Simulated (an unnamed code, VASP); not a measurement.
## SiO2 in VASP and in the unnamed code

```xyz
6
Lattice="4.2215 0.0000 0.0000 0.0000 4.2215 0.0000 0.0000 0.0000 2.6996" Properties=species:S:1:pos:R:3 pbc="T T T"
Si    0.0000    0.0000    0.0000
Si    2.1108    2.1108    1.3498
O     1.2886    1.2886    0.0000
O     0.8221    3.3994    1.3498
O     2.9329    2.9329    0.0000
O     3.3994    0.8221    1.3498
```

Change from the starting cell: volume scaled by 1.04, ions relaxed.

Alike in both runs: task relaxation of the atoms; functional PBE; k mesh 7 × 7 × 11; occupations fermi-dirac, width 0.02 eV; no spin polarisation.

```csv
,VASP,unnamed code
version,VASP 6.6.1,unnamed code
potentials or method,"VASP PAW PBE potentials, release 64 (Si, O)","plane-wave PAW, scalar-relativistic"
plane-wave cutoff (eV),520,420
valence electrons in the cell,32,32
```

The unnamed code gave:

| Item | Value |
| --- | --- |
| gap on the k mesh at the Fermi level, each at its own relaxed structure (eV) | 5.06 |

Task: Which values does VASP return?

Result: gap on the k mesh at the Fermi level, each at its own relaxed structure (eV): 5.04.

The unnamed code's warnings: stress scf threshold loose.

Time and hardware:

|  | VASP | unnamed code |
| --- | --- | --- |
| wall time | not given | 40 s |
| run on | 1 core | 1 thread |
| processor | AMD EPYC 7R13 (Zen 3) | Intel Xeon at 2.5 GHz (Skylake/Cascade Lake) |
| launch command | `mpirun -np 1 vasp_std > vasp.out` | `dft run input.yaml --threads 1 --pin off --max-ram 3072MiB --backend cpu --events-out ev --progress --plain --runs-dir out` |

Each time is that of a single run on a shared host, so it is rough. The unnamed code's time covers its whole relaxation, of 4 steps. The unnamed code was a development build. These times show the scale of the cost.
